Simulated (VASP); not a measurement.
Runs of VASP 6.6.1 on TiC. The structure is that of space group Fm-3m (No. 225), or close to it. The cells are those of the table. 

```tsv
cell	gap on the mesh (eV)	pressure (GPa)
a = 3.012 Å, angles 60.0°, 2 atoms	none	14.2
a = 2.991 Å, angles 60.0°, 2 atoms	none	(b)
a = 3.094 Å, angles 60.0°, 2 atoms	none	-6.8
a = 3.114 Å, angles 60.0°, 2 atoms	none	-10.8
a = 3.054 Å, angles 60.0°, 2 atoms	none	(a)
```

Alike in all rows: task single point; level PBE; potentials or basis VASP PAW PBE potentials, release 64 (Ti_sv, C); no spin polarisation; k mesh 11 × 11 × 11; cutoff (eV) 600; smearing methfessel-paxton 0.1 eV.

Estimate the missing entries.

(a) 2.7; (b) 20.9.

Caveats: the cell stands under pressure (at least some runs); the cell stands under tension (at least some runs).

A gap of «none» marks levels without a gap at the run's occupations.

Cost: 5 timed runs behind this (PBE single point; inputs of 2 atoms) took 6.8 to 43 s of wall time each (median 33 s), on one MPI rank of Intel Xeon (Emerald Rapids) or Intel Xeon 8481C. Launch command: `mpirun -np 1 vasp_std > vasp.out`. The hosts were shared, so the times are rough.
